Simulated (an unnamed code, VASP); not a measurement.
# One calculation of Al2Cu, two programs

```xyz
6
Lattice="-2.9668 2.9668 2.3918 2.9668 -2.9668 2.3918 2.9668 2.9668 -2.3918" Properties=species:S:1:pos:R:3 pbc="T T T"
Al    3.9135    0.9467    0.0000
Al    2.0200    0.9467    2.4431
Al   -0.9467    2.0200    2.3918
Al    0.9467    2.0200   -0.0513
Cu   -0.0756   -0.0756    3.5877
Cu    0.0756    0.0756    1.1959
```

Change from the starting cell: mode 4 frozen in at -0.076 Å and mode 5 at -0.076 Å (largest displacements).

Alike in both runs: task single point; functional LDA; k mesh 10 × 10 × 10; occupations gaussian, width 0.15 eV; no spin polarisation.

```csv
,VASP,unnamed code
version,VASP 6.6.1,unnamed code
potentials or method,"VASP PAW LDA potentials, release 64 (Al, Cu)","scalar-relativistic, plane waves, PAW"
plane-wave cutoff (eV),520,520
valence electrons in the cell,34,50
```

VASP gave:

- gap on the k mesh at the Fermi level (eV): none
- pressure (GPa): 0.6
- traceless stress, the component that is largest in VASP (GPa): -0.70
- rms of the force components (eV/Å): 0.189

**Question.** Which values does the unnamed code return?

**Answer.** gap on the k mesh at the Fermi level (eV): none; pressure (GPa): 0.3; traceless stress, the component that is largest in VASP (GPa): -0.70; rms of the force components (eV/Å): 0.189.

The unnamed code warns that its potentials were made for another functional, while VASP's fit it. LDA's correlation is that of Perdew and Zunger in VASP and of Perdew and Wang (1992) in the unnamed code. Atom by atom the forces differ by 0.003 eV/Å (rms over components). A gap of «none» marks a metal or a gap that the smearing closes. VASP's potentials hold 34 valence electrons a cell and the unnamed code's 50, so a difference there can come from the potentials and not from the codes. The unnamed code's warnings: structure snapped to symmetry.

Cost of the runs:

|  | VASP | unnamed code |
| --- | --- | --- |
| wall time | not given | 8.8 s |
| run on | 1 core | 4 threads |
| processor | Intel Xeon 6975P-C (Granite Rapids) | Intel Xeon 6975P-C (Granite Rapids) |
| launch command | `mpirun -np 1 vasp_std > vasp.out` | `dft run input.yaml --threads 4 --pin off --max-ram 8192MiB --backend cpu --events-out ev --progress --plain --runs-dir out` |

Each time is that of a single run on a shared host, so it is rough. A run may also have computed things that aren't shown. The unnamed code was a development build. These times show the scale of the cost.
